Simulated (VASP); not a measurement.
# AlB3P4 (I-42m) in VASP: further runs, part 2 of 2

VASP 6.6.1. The steps go on from the part before.

### 3 Single point, PBE

INCAR

```
PREC = Accurate
ENCUT = 500
EDIFF = 1E-6
ISMEAR = 0
SIGMA = 0.1
LREAL = False
LASPH = True
NELM = 120
ALGO = Normal
ISIF = 2
LWAVE = False
LCHARG = True
GGA = PE
LELF = True
LVHAR = True
NBANDS = 26
GGA_COMPAT = False
```

KPOINTS

```
regular mesh
0
Gamma
  4 4 4
```

POSCAR

```
AlB3P4
1.0
    4.8099262167      0.0000000000      0.0000000000
    0.0000000000      4.8099262167      0.0000000000
   -2.4049631084     -2.4049631084      4.7799916092
Al B P
1 3 4
Direct
    0.0000000000      0.0000000000      1.0000000000
    0.5000000000      0.5000000000      1.0000000000
    0.2500000000      0.7500000000      0.5000000000
    0.7500000000      0.2500000000      0.5000000000
    0.5882189518      0.1426759722      0.7308949240
    0.1426759722      0.5882189518      0.7308949240
    0.8573240278      0.8573240278      0.2691050760
    0.4117810482      0.4117810482      0.2691050760
```

Potentials or basis: VASP PAW PBE potentials, release 64 (Al, B, P).

On the command line:

```console
> cat potpaw_PBE.64/Al/POTCAR potpaw_PBE.64/B/POTCAR potpaw_PBE.64/P/POTCAR > POTCAR
> mpirun -np 1 vasp_std > vasp.out
```

OUTCAR:

```text
PREC = Accurate
   ENCUT = 500
   EDIFF = 1E-6
   ISMEAR = 0
   LREAL = False
   LASPH = True
   NELM = 120
   ISIF = 2
   GGA = PE

 ion  position               nearest neighbor table
   1  0.000  0.000  0.000-   8 2.28   6 2.28   5 2.28   7 2.28
   2  0.500  0.500  0.000-   7 1.99   6 1.99   5 1.99   8 1.99
   3  0.250  0.750  0.500-   5 2.04   7 2.04   8 2.04   6 2.04
   4  0.750  0.250  0.500-   6 2.04   7 2.04   8 2.04   5 2.04
   5  0.588  0.143  0.731-   2 1.99   3 2.04   4 2.04   1 2.28
   6  0.143  0.588  0.731-   2 1.99   4 2.04   3 2.04   1 2.28
   7  0.857  0.857  0.269-   2 1.99   3 2.04   4 2.04   1 2.28
   8  0.412  0.412  0.269-   2 1.99   3 2.04   4 2.04   1 2.28

  LATTYP: Found a body centered tetragonal cell.
 ALAT       =     4.8099262167
 C/A-ratio  =     1.9875529868

  Lattice vectors:

 A1 = (   2.4049631084,  -2.4049631083,  -4.7799916092)
 A2 = (  -2.4049631083,   2.4049631084,  -4.7799916092)
 A3 = (   2.4049631083,   2.4049631083,   4.7799916092)

Analysis of symmetry for initial positions (statically):
=====================================================================
 Subroutine PRICEL returns:
 Original cell was already a primitive cell.

 Routine SETGRP: Setting up the symmetry group for a
 body centered tetragonal supercell.

 Subroutine GETGRP returns: Found  8 space group operations
 (whereof  8 operations were pure point group operations)
 out of a pool of 16 trial point group operations.

The static configuration has the point symmetry D_2d.

Analysis of symmetry for dynamics (positions and initial velocities):
=====================================================================
 Subroutine PRICEL returns:
 Original cell was already a primitive cell.

 Routine SETGRP: Setting up the symmetry group for a
 body centered tetragonal supercell.

 Subroutine GETGRP returns: Found  8 space group operations
 (whereof  8 operations were pure point group operations)
 out of a pool of 16 trial point group operations.

The dynamic configuration has the point symmetry D_2d.

 Subroutine INISYM returns: Found  8 space group operations
 (whereof  8 operations are pure point group operations),
 and found     1 'primitive' translations

----------------------------------------------------------------------------------------

                                     Primitive cell

  volume of cell :     110.5870

  direct lattice vectors                    reciprocal lattice vectors
     4.809926217  0.000000000  0.000000000     0.207903397  0.000000000  0.104602694
     0.000000000  4.809926217  0.000000000     0.000000000  0.207903397  0.104602694
    -2.404963108 -2.404963108  4.779991609     0.000000000  0.000000000  0.209205388

  length of vectors
     4.809926217  4.809926217  5.866516419     0.232734927  0.232734927  0.209205388

  position of ions in fractional coordinates (direct lattice)
     0.000000000  0.000000000  0.000000000
     0.500000000  0.500000000  0.000000000
     0.250000000  0.750000000  0.500000000
     0.750000000  0.250000000  0.500000000
[... 48 lines left out ...]
  0.500000  0.250000  0.000000     16.000000
 -0.250000  0.250000  0.000000      4.000000
  0.500000  0.500000  0.000000      2.000000
  0.000000  0.000000  0.250000      2.000000
  0.250000  0.000000  0.250000      8.000000
  0.500000  0.000000  0.250000      4.000000
  0.250000  0.250000  0.250000      4.000000
  0.500000  0.500000  0.250000      2.000000
  0.000000  0.000000  0.500000      1.000000
   k-points           NKPTS =     13   k-points in BZ     NKDIM =     13   number of bands    NBANDS=     26
   number of dos      NEDOS =    301   number of ions     NIONS =      8
   total plane-waves  NPLWV =  62208
   dimension x,y,z NGX =    36 NGY =   36 NGZ =   48
   dimension x,y,z NGXF=    72 NGYF=   72 NGZF=   96
   ions per type =               1   3   4
   NGX,Y,Z   is equivalent  to a cutoff of  12.44, 12.44, 13.60 a.u.
   NGXF,Y,Z  is equivalent  to a cutoff of  24.89, 24.89, 27.20 a.u.
 SYSTEM =  unknown system
   PREC   = accura    normal or accurate (medium, high low for compatibility)
   ISTART =      0    job   : 0-new  1-cont  2-samecut
   ICHARG =      2    charge: 1-file 2-atom 10-const
   ISPIN  =      1    spin polarized calculation?
   LNONCOLLINEAR =      F non collinear calculations
   LSORBIT =      F    spin-orbit coupling
   LASPH  =      T    aspherical Exc in radial PAW
   ENCUT  =  500.0 eV  36.75 Ry    6.06 a.u.   8.77  8.77 10.70*2*pi/ulx,y,z
   NELM   =    120;   NELMIN=  2; NELMDL= -5     # of ELM steps
   EDIFF  = 0.1E-05   stopping-criterion for ELM
   LREAL  =      F    real-space projection
   EDIFFG = 0.1E-04   stopping-criterion for IOM
   NSW    =      0    number of steps for IOM
   IBRION =     -1    ionic relax: 0-MD 1-quasi-New 2-CG
   NFREE  =      0    steps in history (QN), initial steepest desc. (CG)
   ISIF   =      2    stress and relaxation
   ISYM   =      2    0-nonsym 1-usesym 2-fastsym
   POTIM  = 0.5000    time-step for ionic-motion
   TEBEG  =    0.0;   TEEND  =   0.0 temperature during run
   PSTRESS=    0.0 pullay stress
   NELECT =      32.0000    total number of electrons
   NUPDOWN=      -1.0000    fix difference up-down
   EMIN   =  10.00;   EMAX   =-10.00  energy-range for DOS
   EFERMI =   0.00;   METHOD = LEGACY
   ISMEAR =     0;   SIGMA  =   0.10  broadening in eV -4-tet -1-fermi 0-gaus
   EFERMI_NEDOS =   21; number of points for ismear=-14 and -15
   IALGO  =     38    algorithm
   IMIX   =      4    mixing-type and parameters
     AMIX     =   0.40;   BMIX     =  1.00
     AMIX_MAG =   1.60;   BMIX_MAG =  1.00
  volume/ion in A,a.u.               =      13.82        93.28
  Fermi-wavevector in a.u.,A,eV,Ry     =   1.082821  2.046236 15.952861  1.172502
  Thomas-Fermi vector in A             =   2.218872
   LORBIT       =      0    0 simple, 1 ext, 2 COOP (PROOUT), +10 PAW based schemes
   GGA     = PE    functional components
   LHFCALC =     F    Hartree Fock is set to
   AEXX    =    0.0000 exact exchange contribution
   IVDW    =     0    specifies the selected vdW correction
   LEPSILON=     F    determine dielectric tensor
   LRPA    =     F    only Hartree local field effects (RPA)
 non-spin polarized calculation
 Gauss-broadening in eV      SIGMA  =   0.10
  energy-cutoff  :      500.00
  volume of cell :      110.59
 maximum number of plane-waves:      2824
   NGX = 17   NGY = 17   NGZ = 21

 number of electron      32.0000000 magnetization

 Free energy of the ion-electron system (eV)
  ---------------------------------------------------
  ext. energy  EPLUGINS =         0.00000000
  ---------------------------------------------------
  free energy    TOTEN  =       -47.59776128 eV

  energy without entropy =      -47.59776128  energy(sigma->0) =      -47.59776128

 E-fermi :   7.1953     XC(G=0): -10.3631

 val. band max:        6.7461539744   @ k =   0.0000   0.0000   0.0000
 cond. band min:       7.6830931462   @ k =   0.0000   0.0000   0.0000
 fundamental gap:      0.9369391718
 Fermi energy:         7.1952958149

 k-point     1 :       0.0000    0.0000    0.0000
  band No.  band energies     occupation
      1      -7.7907      2.00000
      2      -3.7336      2.00000
      3      -3.4621      2.00000
      4      -3.4621      2.00000
      5      -1.7530      2.00000
      6      -1.3525      2.00000
[... 366 lines left out ...]
     25      13.2226      0.00000
     26      13.2227      0.00000

------------------------ aborting loop because EDIFF is reached ----------------------------------------

  FORCE on cell =-STRESS in cart. coord.  units (eV):
  Direction    XX          YY          ZZ          XY          YZ          ZX
  --------------------------------------------------------------------------------------
  -------------------------------------------------------------------------------------
  Total       -0.1125583     -0.1125583     -0.1368159      0.0000000      0.0000000      0.0000000
  in kB       -1.6307372     -1.6307372     -1.9821799      0.0000000      0.0000000      0.0000000
  external PRESSURE =      -1.7478848 kB  Pullay stress =       0.0000000 kB

 VOLUME and BASIS-vectors are now :
 -----------------------------------------------------------------------------
  energy-cutoff  :      500.00
  volume of cell :      110.59
      direct lattice vectors                 reciprocal lattice vectors
     4.809926217  0.000000000  0.000000000     0.207903397  0.000000000  0.104602694
     0.000000000  4.809926217  0.000000000     0.000000000  0.207903397  0.104602694
    -2.404963108 -2.404963108  4.779991609     0.000000000  0.000000000  0.209205388

 POSITION                                       TOTAL-FORCE (eV/Angst)
 -----------------------------------------------------------------------------------
      0.00000      0.00000      0.00000        -0.000000      0.000000      0.000000
      2.40496      2.40496      0.00000        -0.000000      0.000000      0.000000
     -0.00000      2.40496      2.39000        -0.000000      0.000000      0.000000
      2.40496     -0.00000      2.39000        -0.000000      0.000000      0.000000
      1.07151     -1.07151      3.49367        -0.000446      0.000446      0.004383
     -1.07151      1.07151      3.49367         0.000446     -0.000446      0.004383
      3.47648      3.47648      1.28632        -0.000446     -0.000446     -0.004383
      1.33345      1.33345      1.28632         0.000446      0.000446     -0.004383
 -----------------------------------------------------------------------------------
    total drift:                               -0.000000     -0.000000      0.000000

  FREE ENERGIE OF THE ION-ELECTRON SYSTEM (eV)
  ---------------------------------------------------
  free  energy   TOTEN  =       -47.5977612772 eV

  energy  without entropy=      -47.5977612772  energy(sigma->0) =      -47.59776128
```

Run time: 36 s. Hardware: 1 thread of Intel Xeon 8481C, shared host; peak memory 0.24 GiB.

Results:

| Item | Value |
| --- | --- |
| Free energy | -47.5978 eV |
| Pressure | -0.2 GPa |
| Largest force | 0.004 eV/Å |
| Band gap on the k mesh | 0.94 eV |

Forces on the atoms (eV/Å):
```
Al   0.000  0.000  0.000
B    0.000  0.000  0.000
B    0.000  0.000  0.000
B    0.000  0.000  0.000
P    0.000  0.000  0.004
P    0.000  0.000  0.004
P    0.000  0.000 -0.004
P    0.000  0.000 -0.004
```

A k mesh can miss the band edges.
